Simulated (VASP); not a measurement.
Input of a VASP 6.6.1 run:

INCAR

```
SYSTEM = SnO2
  ALGO = Normal
  DIPOL = 0.5 0.5 0.500
  EDIFF = 1E-6
  ENCUT = 520
  GGA = PE
  GGA_COMPAT = .False.
  IDIPOL = 3
  ISIF = 2
  ISMEAR = 0
  IVDW = 12
  LASPH = .True.
  LCHARG = .False.
  LDIPOL = .True.
  LREAL = .False.
  LWAVE = .False.
  NBANDS = 20
  NELM = 120
  NELMDL = -8
  PREC = Accurate
  SIGMA = 0.02
```

The input KPOINTS:

```
k-points
0
Gamma
  9 9 1
  0 0 0
```

POSCAR

```
SnO2
1.0
    3.3010000000      0.0000000000      0.0000000000
   -1.6505000000      2.8587498579      0.0000000000
    0.0000000000      0.0000000000     32.0000000000
Sn O
1 2
Direct
    0.0000000000      0.0000000000      0.5000000000
    0.3333333333      0.6666666667      0.5284375000
    0.6666666667      0.3333333333      0.4715625000
```

Potentials or basis: VASP PAW PBE potentials, release 64 (Sn_d, O).

Launch:

```sh
$ cat potpaw_PBE.64/Sn_d/POTCAR potpaw_PBE.64/O/POTCAR > POTCAR
$ mpirun -np 1 vasp_std > vasp.out
```

(1) What does it give for the largest force?

(2) Predict the band gap on the k mesh.

(3) Estimate the dispersion energy per atom.

Answers

(1) 0.895 eV/Å.

(2) 2.23 eV (least direct gap 2.98 eV).

(3) -0.112 eV.

Caveat: spin-orbit coupling is left out, which moves the levels of the heavy elements.

Timing: the PBE+D3(BJ) single point behind this (3 atoms in its input) took 2.7 min of wall time on one MPI rank of Intel Xeon 8481C. The host was shared, so the time is rough.
